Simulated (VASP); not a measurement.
# SnS2 in VASP: a series of runs

The runs below take SnS2 through single point, with PBE+D3(BJ).

All numbers are computed with VASP 6.6.1; they aren't measurements. Logs are shortened: lines on timing, memory, paths and dates and some standing lists are left out, and cuts for length are marked.

### 1 The cell of the first run

The cell holds a slab with vacuum, 3 atoms: a = 3.738 Å, b = 3.738 Å, c = 31.916 Å, α = 90.00°, β = 90.00°, γ = 120.00°.

### 2 Single point, PBE+D3(BJ)

Input file INCAR:

```
ALGO     = Normal         # electronic algorithm
DIPOL    = 0.5 0.5 0.500
EDIFF    = 1E-6           # SCF threshold, eV
ENCUT    = 400            # plane-wave cutoff, eV
GGA      = PE             # functional
GGA_COMPAT= F            
IDIPOL   = 3            
ISIF     = 2              # what is computed and relaxed
ISMEAR   = 0              # smearing method
IVDW     = 12             # dispersion correction
LASPH    = T              # aspherical terms in the spheres
LCHARG   = F              # write CHGCAR
LDIPOL   = T            
LREAL    = F              # projectors in reciprocal space
LWAVE    = F              # write WAVECAR
NBANDS   = 20             # bands
NELM     = 120            # most SCF steps
NELMDL   = -8           
PREC     = Accurate       # precision mode
SIGMA    = 0.02           # smearing width, eV
```

Input file KPOINTS:

```
k-points
0
Gamma
  9 9 1
```

Input file POSCAR:

```
SnS2
1.0
    3.7380000000      0.0000000000      0.0000000000
   -1.8690000000      3.2372029593      0.0000000000
    0.0000000000      0.0000000000     31.9155374534
S Sn
2 1
Direct
    0.0000000000      0.0000000000      0.4547229373
    0.6666666667      0.3333333333      0.5453057766
    0.3333333333      0.6666666667      0.5000146952
```

Potentials or basis: VASP PAW PBE potentials, release 64 (S, Sn_d).

The run is started by

```console
cat potpaw_PBE.64/S/POTCAR potpaw_PBE.64/Sn_d/POTCAR > POTCAR
mpirun -np 1 vasp_std > vasp.out
```

OUTCAR:

```text
EDIFF = 1E-6
   ENCUT = 400
   GGA = PE
   ISIF = 2
   ISMEAR = 0
   IVDW = 12
   LASPH = T
   LREAL = F
   NELM = 120
   NELMDL = -8
   PREC = Accurate
 IVDW          = 12

 ion  position               nearest neighbor table
   1  0.000  0.000  0.455-   3 2.60   3 2.60   3 2.60
   2  0.667  0.333  0.545-   3 2.60   3 2.60   3 2.60
   3  0.333  0.667  0.500-   2 2.60   2 2.60   2 2.60   1 2.60   1 2.60   1 2.60

  LATTYP: Found a hexagonal cell.
 ALAT       =     3.7380000000
 C/A-ratio  =     8.5381320100

  Lattice vectors:

 A1 = (   3.7380000000,   0.0000000000,   0.0000000000)
 A2 = (  -1.8690000000,   3.2372029593,   0.0000000000)
 A3 = (   0.0000000000,   0.0000000000,  31.9155374534)

Analysis of symmetry for initial positions (statically):
=====================================================================
 Subroutine PRICEL returns:
 Original cell was already a primitive cell.

 Routine SETGRP: Setting up the symmetry group for a
 hexagonal supercell.

 Subroutine GETGRP returns: Found 12 space group operations
 (whereof  6 operations were pure point group operations)
 out of a pool of 24 trial point group operations.

The static configuration has the point symmetry C_3v.
 The point group associated with its full space group is D_3d.

Analysis of symmetry for dynamics (positions and initial velocities):
=====================================================================
 Subroutine PRICEL returns:
 Original cell was already a primitive cell.

 Routine SETGRP: Setting up the symmetry group for a
 hexagonal supercell.

 Subroutine GETGRP returns: Found 12 space group operations
 (whereof  6 operations were pure point group operations)
 out of a pool of 24 trial point group operations.

The dynamic configuration has the point symmetry C_3v.
 The point group associated with its full space group is D_3d.

 Subroutine INISYM returns: Found 12 space group operations
 (whereof  6 operations are pure point group operations),
 and found     1 'primitive' translations

----------------------------------------------------------------------------------------

                                     Primitive cell

  volume of cell :     386.1992

  direct lattice vectors                    reciprocal lattice vectors
     3.738000000  0.000000000  0.000000000     0.267522739  0.154454326  0.000000000
    -1.869000000  3.237202959  0.000000000     0.000000000  0.308908651  0.000000000
     0.000000000  0.000000000 31.915537453     0.000000000  0.000000000  0.031332701

  length of vectors
     3.738000000  3.738000000 31.915537453     0.308908651  0.308908651  0.031332701

  position of ions in fractional coordinates (direct lattice)
     0.000000000  0.000000000  0.454722937
     0.666666667  0.333333333  0.545305777
     0.333333333  0.666666667  0.500014695

  ion indices of the primitive-cell ions
   primitive index   ion index
                 1           1
                 2           2
                 3           3

----------------------------------------------------------------------------------------

 KPOINTS: k-points

Automatic generation of k-mesh.
 Grid dimensions read from file:
 generate k-points for:    9    9    1

 Generating k-lattice:

  Cartesian coordinates                     Fractional coordinates (reciprocal lattice)
     0.029724749  0.017161592  0.000000000     0.111111111  0.000000000  0.000000000
     0.000000000  0.034323183  0.000000000     0.000000000  0.111111111  0.000000000
     0.000000000  0.000000000  0.031332701     0.000000000  0.000000000  1.000000000

  Length of vectors
     0.034323183  0.034323183  0.031332701

  Shift w.r.t. Gamma in fractional coordinates (k-lattice)
     0.000000000  0.000000000  0.000000000

 Subroutine IBZKPT returns following result:
 ===========================================

 Found     12 irreducible k-points:

 Following reciprocal coordinates:
            Coordinates               Weight
  0.000000  0.000000  0.000000      1.000000
  0.111111  0.000000  0.000000      6.000000
  0.222222  0.000000  0.000000      6.000000
  0.333333  0.000000  0.000000      6.000000
  0.444444  0.000000  0.000000      6.000000
  0.111111  0.111111  0.000000      6.000000
  0.222222  0.111111  0.000000     12.000000
  0.333333  0.111111  0.000000     12.000000
  0.444444  0.111111  0.000000      6.000000
  0.222222  0.222222  0.000000      6.000000
  0.333333  0.222222  0.000000     12.000000
  0.333333  0.333333  0.000000      2.000000
   k-points           NKPTS =     12   k-points in BZ     NKDIM =     12   number of bands    NBANDS=     20
   number of dos      NEDOS =    301   number of ions     NIONS =      3
   total plane-waves  NPLWV = 120960
   dimension x,y,z NGX =    24 NGY =   24 NGZ =  210
   dimension x,y,z NGXF=    48 NGYF=   48 NGZF=  420
   ions per type =               2   1
   NGX,Y,Z   is equivalent  to a cutoff of  10.67, 10.67, 10.94 a.u.
[... 34 lines left out ...]
  Thomas-Fermi vector in A             =   1.740143
   LORBIT       =      0    0 simple, 1 ext, 2 COOP (PROOUT), +10 PAW based schemes
   GGA     = PE    functional components
   LHFCALC =     F    Hartree Fock is set to
   AEXX    =    0.0000 exact exchange contribution
   IVDW    =    12    specifies the selected vdW correction
   LEPSILON=     F    determine dielectric tensor
   LRPA    =     F    only Hartree local field effects (RPA)
 non-spin polarized calculation
 Gauss-broadening in eV      SIGMA  =   0.02
  energy-cutoff  :      400.00
  volume of cell :      386.20
 maximum number of plane-waves:      7086
   NGX = 13   NGY = 13   NGZ =105

 dipolmoment           0.000000      0.000000     -0.000000 electrons x Angstroem

 number of electron      26.0000015 magnetization

 dipolmoment           0.000000      0.000000      0.000145 electrons x Angstroem

 Free energy of the ion-electron system (eV)
  ---------------------------------------------------
  ext. energy  EPLUGINS =         0.00000000
  ---------------------------------------------------
  free energy    TOTEN  =       -13.20265655 eV

  energy without entropy =      -13.20265655  energy(sigma->0) =      -13.20265655

 E-fermi :  -4.7745     XC(G=0):  -2.0582

 val. band max:       -4.9327587724   @ k =   0.2222   0.0000   0.0000
 cond. band min:      -3.2081927310   @ k =   0.4444   0.0000   0.0000
 fundamental gap:      1.7245660415
 Fermi energy:        -4.7745052783

 k-point     1 :       0.0000    0.0000    0.0000
  band No.  band energies     occupation
      1     -25.5853      2.00000
      2     -25.5853      2.00000
      3     -25.5590      2.00000
      4     -25.5327      2.00000
      5     -25.5327      2.00000
      6     -18.0640      2.00000
[... 12 lines left out ...]
     19       1.5993      0.00000
     20       2.0605      0.00000

 k-point     2 :       0.1111    0.0000    0.0000
  band No.  band energies     occupation
      1     -25.5922      2.00000
      2     -25.5803      2.00000
      3     -25.5545      2.00000
      4     -25.5358      2.00000
      5     -25.5315      2.00000
      6     -17.9370      2.00000
[... 12 lines left out ...]
     19       1.8726      0.00000
     20       2.2507      0.00000

 k-point     3 :       0.2222    0.0000    0.0000
  band No.  band energies     occupation
      1     -25.6116      2.00000
      2     -25.5709      2.00000
      3     -25.5490      2.00000
      4     -25.5358      2.00000
      5     -25.5250      2.00000
      6     -17.5698      2.00000
[... 12 lines left out ...]
     19       2.5102      0.00000
     20       2.7734      0.00000

 k-point     4 :       0.3333    0.0000    0.0000
  band No.  band energies     occupation
      1     -25.6349      2.00000
      2     -25.5662      2.00000
      3     -25.5550      2.00000
      4     -25.5222      2.00000
      5     -25.5114      2.00000
      6     -17.0203      2.00000
[... 153 lines left out ...]
 k-point    11 :       0.3333    0.2222    0.0000
  band No.  band energies     occupation
      1     -25.6284      2.00000
      2     -25.5877      2.00000
      3     -25.5426      2.00000
      4     -25.5211      2.00000
      5     -25.5086      2.00000
      6     -16.2137      2.00000
[... 12 lines left out ...]
     19       4.1018      0.00000
     20       4.4381      0.00000

 k-point    12 :       0.3333    0.3333    0.0000
  band No.  band energies     occupation
      1     -25.6089      2.00000
      2     -25.6089      2.00000
      3     -25.5263      2.00000
      4     -25.5263      2.00000
      5     -25.5179      2.00000
      6     -15.8762      2.00000
[... 12 lines left out ...]
     19       4.2137      0.00000
     20       4.2144      0.00000

------------------------ aborting loop because EDIFF is reached ----------------------------------------

 vacuum level on the upper side and lower side of the slab       (xc-potential included)        -0.045        -0.048

 Edisp (eV)   -0.67203

 E8    (eV) :    -0.2949

  FORCE on cell =-STRESS in cart. coord.  units (eV):
  Direction    XX          YY          ZZ          XY          YZ          ZX
  --------------------------------------------------------------------------------------
  -------------------------------------------------------------------------------------
  Total      -1.12812    -1.12812     0.34320     0.00000     0.00000     0.00000
  in kB      -4.68011    -4.68011     1.42381     0.00000     0.00000     0.00000
  external pressure =       -2.65 kB  Pullay stress =        0.00 kB

 VOLUME and BASIS-vectors are now :
 -----------------------------------------------------------------------------
  energy-cutoff  :      400.00
  volume of cell :      386.20
      direct lattice vectors                 reciprocal lattice vectors
     3.738000000  0.000000000  0.000000000     0.267522739  0.154454326  0.000000000
    -1.869000000  3.237202959  0.000000000     0.000000000  0.308908651  0.000000000
     0.000000000  0.000000000 31.915537453     0.000000000  0.000000000  0.031332701

 POSITION                                       TOTAL-FORCE (eV/Angst)
 -----------------------------------------------------------------------------------
      0.00000      0.00000     14.51273         0.000000      0.000000     -0.127652
      1.86900      1.07907     17.40373        -0.000000     -0.000000      0.127652
     -0.00000      2.15814     15.95824        -0.000000      0.000000      0.000000
 -----------------------------------------------------------------------------------
    total drift:                               -0.000000      0.000000      0.020661

  FREE ENERGIE OF THE ION-ELECTRON SYSTEM (eV)
  ---------------------------------------------------
  free  energy   TOTEN  =       -13.8746815645 eV

  energy  without entropy=      -13.8746815645  energy(sigma->0) =      -13.87468156

 vacuum level on the upper side and lower side of the slab         1.986         1.983
```

It took 70 s on 1 thread of Intel Xeon 6975P-C (Granite Rapids), shared host; peak memory 0.36 GiB.

What came out:

| Item | Value |
| --- | --- |
| Free energy | -13.8747 eV |
| Largest force | 0.128 eV/Å |
| Band gap on the k mesh | 1.72 eV, indirect (least direct gap 1.89 eV) |
| Dispersion energy per atom | -0.224 eV |

Forces on the atoms (eV/Å):
```
S    0.000  0.000 -0.128
S    0.000  0.000  0.128
Sn   0.000  0.000  0.000
```

Caveat: spin-orbit coupling is left out, which moves the levels of the heavy elements.

### 3 Single point, PBE+D3(BJ)

Input file INCAR:

```
PREC = Accurate
ENCUT = 400
EDIFF = 1E-6
ISMEAR = 0
SIGMA = 0.02
LREAL = False
LASPH = True
NELM = 120
ALGO = Normal
ISIF = 2
LWAVE = False
LCHARG = False
LDIPOL = True
IDIPOL = 3
DIPOL = 0.5 0.5 0.500
GGA = PE
IVDW = 12
NBANDS = 20
GGA_COMPAT = False
NELMDL = -8
```

Input file KPOINTS:

```
regular mesh
0
Gamma
  9 9 1
```

Input file POSCAR:

```
SnS2
1.0
    3.7380000000      0.0000000000      0.0000000000
   -1.8690000000      3.2372029593      0.0000000000
    0.0000000000      0.0000000000     31.9155374534
S Sn
2 1
Direct
    0.0000000000      0.0000000000      0.4523103193
    0.6666666667      0.3333333333      0.5477183946
    0.3333333333      0.6666666667      0.5000147132
```

Potentials or basis: VASP PAW PBE potentials, release 64 (S, Sn_d).

The run is started by

```console
cat potpaw_PBE.64/S/POTCAR potpaw_PBE.64/Sn_d/POTCAR > POTCAR
mpirun -np 1 vasp_std > vasp.out
```

It took 64 s on 1 thread of Intel Xeon 6975P-C (Granite Rapids), shared host; peak memory 0.36 GiB.

Results (log left out):

```
Free energy                : -13.8360 eV
Largest force              : 0.617 eV/Å
Band gap on the k mesh     : 1.47 eV, indirect (least direct gap 1.70 eV)
Dispersion energy per atom : -0.220 eV
```

Forces on the atoms (eV/Å):
```
S    0.000  0.000  0.617
S    0.000  0.000 -0.617
Sn   0.000  0.000  0.000
```

Levels at points of the mesh, in eV from the valence-band top:
| k point | band 9 | band 10 | band 11 | band 12 | band 13 | band 14 | band 15 | band 16 | band 17 | band 18 |
| --- | --- | --- | --- | --- | --- | --- | --- | --- | --- | --- |
| (0.00, 0.00, 0.00) | -0.80 | -0.41 | -0.41 | -0.08 | -0.08 | 2.10 | 3.76 | 5.33 | 5.33 | 6.41 |

Caveat: spin-orbit coupling is left out, which moves the levels of the heavy elements.

### 4 Single point, PBE+D3(BJ)

Input file INCAR:

```
SYSTEM = SnS2
ALGO = Normal
DIPOL = 0.5 0.5 0.500
EDIFF = 1E-6
ENCUT = 400
GGA = PE
GGA_COMPAT = .False.
IDIPOL = 3
ISIF = 2
ISMEAR = 0
IVDW = 12
LASPH = .True.
LCHARG = .True.
LDIPOL = .True.
LELF = .True.
LREAL = .False.
LVACPOTAV = .True.
LVHAR = .True.
LWAVE = .False.
NBANDS = 20
NELM = 120
NELMDL = -8
PREC = Accurate
SIGMA = 0.02
```

Input file KPOINTS:

```
k-points
0
Gamma
  9 9 1
  0 0 0
```

Input file POSCAR:

```
SnS2
1.0
    3.7380000000      0.0000000000      0.0000000000
   -1.8690000000      3.2372029593      0.0000000000
    0.0000000000      0.0000000000     31.9155374534
S Sn
2 1
Direct
    0.0000000000      0.0000000000      0.4498820350
    0.6666666667      0.3333333333      0.5501466790
    0.3333333333      0.6666666667      0.5000147314
```

The run is started by

```console
cat potpaw_PBE.64/S/POTCAR potpaw_PBE.64/Sn_d/POTCAR > POTCAR
mpirun -np 1 vasp_std > vasp.out
```

Run time: 58 s. Hardware: 1 thread of Intel Xeon 6975P-C (Granite Rapids), shared host; peak memory 0.36 GiB.

It converged, with:

```
Free energy                            : -13.6872 eV
Largest force                          : 1.287 eV/Å
Band gap on the k mesh                 : 1.20 eV, indirect (least direct gap 1.49 eV)
Dispersion energy per atom             : -0.217 eV
Ionisation potential of the upper face : 6.64 eV
```

Forces in eV/Å, atoms in the order of the input:
```
S    0.000  0.000  1.287
S    0.000  0.000 -1.287
Sn   0.000  0.000  0.000
```

Levels at points of the mesh, in eV from the valence-band top:
```tsv
k point	band 11	band 12	band 13	band 14	band 15	band 16
(0.00, 0.00, 0.00)	-0.34	-0.04	-0.04	1.89	3.78	5.28
```

Caveat: spin-orbit coupling is left out, which moves the levels of the heavy elements.

### 5 Single point, PBE+D3(BJ)

Input file INCAR:

```
PREC = Accurate
ENCUT = 400
EDIFF = 1E-6
ISMEAR = 0
SIGMA = 0.02
LREAL = False
LASPH = True
NELM = 120
ALGO = Normal
ISIF = 2
LWAVE = False
LCHARG = False
LDIPOL = True
IDIPOL = 3
DIPOL = 0.5 0.5 0.500
GGA = PE
IVDW = 12
NBANDS = 20
GGA_COMPAT = False
NELMDL = -8
```

Input file KPOINTS:

```
Automatic mesh
0
Gamma
  9 9 1
```

Input file POSCAR:

```
SnS2
1.0
    3.7380000000      0.0000000000      0.0000000000
   -1.8690000000      3.2372029593      0.0000000000
    0.0000000000      0.0000000000     31.9155374534
S Sn
2 1
Direct
    0.0000000000      0.0000000000      0.4559292463
    0.6666666667      0.3333333333      0.5440994676
    0.3333333333      0.6666666667      0.5000146862
```

The run is started by

```console
cat potpaw_PBE.64/S/POTCAR potpaw_PBE.64/Sn_d/POTCAR > POTCAR
mpirun -np 1 vasp_std > vasp.out
```

Wall time 72 s (1 thread of Intel Xeon 6975P-C (Granite Rapids), shared host); peak memory 0.36 GiB.

Results (log left out):

* Free energy: -13.8497 eV
* Largest force: 0.524 eV/Å
* Band gap on the k mesh: 1.83 eV, indirect (least direct gap 1.97 eV)
* Dispersion energy per atom: -0.226 eV

Forces in eV/Å, atoms in the order of the input:
```
S    0.000  0.000 -0.524
S    0.000  0.000  0.524
Sn   0.000  0.000  0.000
```

Levels at points of the mesh, in eV from the valence-band top:
| k point | band 9 | band 10 | band 11 | band 12 | band 13 | band 14 | band 15 | band 16 | band 17 | band 18 |
| --- | --- | --- | --- | --- | --- | --- | --- | --- | --- | --- |
| (0.00, 0.00, 0.00) | -0.56 | -0.56 | -0.42 | -0.17 | -0.17 | 2.33 | 3.71 | 5.37 | 5.37 | 6.56 |

Caveat: spin-orbit coupling is left out, which moves the levels of the heavy elements.

### 6 Single point, PBE+D3(BJ)

Input file INCAR:

```
ALGO     = Normal         # electronic algorithm
DIPOL    = 0.5 0.5 0.500
EDIFF    = 1E-6           # SCF threshold, eV
ENCUT    = 400            # plane-wave cutoff, eV
GGA      = PE             # functional
GGA_COMPAT= F            
IDIPOL   = 3            
ISIF     = 2              # what is computed and relaxed
ISMEAR   = 0              # smearing method
IVDW     = 12             # dispersion correction
LASPH    = T              # aspherical terms in the spheres
LCHARG   = F              # write CHGCAR
LDIPOL   = T            
LREAL    = F              # projectors in reciprocal space
LWAVE    = F              # write WAVECAR
NBANDS   = 20             # bands
NELM     = 120            # most SCF steps
NELMDL   = -8           
PREC     = Accurate       # precision mode
SIGMA    = 0.02           # smearing width, eV
```

Input file KPOINTS:

```
k-points
0
Gamma
  9 9 1
```

Input file POSCAR:

```
SnS2
1.0
    3.7380000000      0.0000000000      0.0000000000
   -1.8690000000      3.2372029593      0.0000000000
    0.0000000000      0.0000000000     31.9155374534
S Sn
2 1
Direct
    0.0000000000      0.0000000000      0.4535166283
    0.6666666667      0.3333333333      0.5465120856
    0.3333333333      0.6666666667      0.5000147042
```

Potentials or basis: VASP PAW PBE potentials, release 64 (S, Sn_d).

The run is started by

```console
cat potpaw_PBE.64/S/POTCAR potpaw_PBE.64/Sn_d/POTCAR > POTCAR
mpirun -np 1 vasp_std > vasp.out
```

Wall time 60 s (1 thread of Intel Xeon 6975P-C (Granite Rapids), shared host); peak memory 0.36 GiB.

The run converged. Its results:

| Property | Result |
| --- | --- |
| Free energy | -13.8697 eV |
| Largest force | 0.254 eV/Å |
| Band gap on the k mesh | 1.60 eV, indirect (least direct gap 1.80 eV) |
| Dispersion energy per atom | -0.222 eV |

Forces in eV/Å, atoms in the order of the input:
```
S    0.000  0.000  0.254
S    0.000  0.000 -0.254
Sn   0.000  0.000  0.000
```

Levels at points of the mesh, in eV from the valence-band top:
```
           k point  band 9  band 10  band 11  band 12  band 13  band 14  band 15  band 16  band 17  band 18
(0.00, 0.00, 0.00)   -0.66    -0.45    -0.45    -0.10    -0.10     2.20     3.75     5.36     5.36     6.48
```

Caveat: spin-orbit coupling is left out, which moves the levels of the heavy elements.
